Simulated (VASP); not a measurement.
A run of VASP 6.6.1 is set up as follows.

Contents of POSCAR:

```
CdF2
1.0
    0.0000000000      2.6390049769      2.6390049769
    2.6390049769      0.0000000000      2.6390049769
    2.6390049769      2.6390049769      0.0000000000
Cd F
1 2
Direct
    0.0000000000      0.0000000000      0.0000000000
    0.7500000000      0.7500000000      0.7500000000
    0.2500000000      0.2500000000      0.2500000000
```

INCAR.step1

```
SYSTEM = CdF2
  PREC = Accurate
  ENCUT = 770
  ISMEAR = -1
  SIGMA = 0.05
  LREAL = .FALSE.
  LASPH = .TRUE.
  NELM = 120
  NBANDS = 24
  GGA = PE
  ALGO = Normal
  EDIFF = 1E-5
  LWAVE = .TRUE.
  LCHARG = .FALSE.
  GGA_COMPAT = .FALSE.
```

INCAR.step2

```
SYSTEM = CdF2
  PREC = Accurate
  ENCUT = 770
  EDIFF = 1E-6
  ISMEAR = -1
  SIGMA = 0.05
  LREAL = .FALSE.
  LASPH = .TRUE.
  NELM = 120
  ALGO = Normal
  ISIF = 2
  LWAVE = .FALSE.
  LCHARG = .TRUE.
  METAGGA = R2SCAN
  LMIXTAU = .TRUE.
  LELF = .TRUE.
  LVHAR = .TRUE.
  NBANDS = 24
  ISTART = 1
  GGA_COMPAT = .FALSE.
```

KPOINTS

```
regular mesh
0
G
  9 9 9
  0 0 0
```

Potentials or basis: VASP PAW PBE potentials, release 64 (Cd_sv_GW, F).

Launch:

```bash
$ cat potpaw_PBE.64/Cd_sv_GW/POTCAR potpaw_PBE.64/F/POTCAR > POTCAR
$ cp INCAR.step1 INCAR
$ mpirun -np 1 vasp_std > vasp.out
$ cp INCAR.step2 INCAR
$ mpirun -np 1 vasp_std > vasp.out
```

Question: Predict the band gap on the k mesh.

Answer: 4.05 eV (least direct gap 4.45 eV).

Question: What does it give for the pressure?

Answer: 7.7 GPa.

Caveat: the cell stands under pressure; the PAW data sets were made with another functional, which shifts forces and pressure a little; an odd mesh through Γ misses points on the zone boundary, where band edges can lie. r2SCAN opens gaps a little over a GGA but as a rule still falls short of measured ones.

The r2SCAN single point behind this (3 atoms in its input) took 3.8 min on one MPI rank of Intel Xeon Platinum 8375C (Ice Lake). The host was shared, so the time is rough.
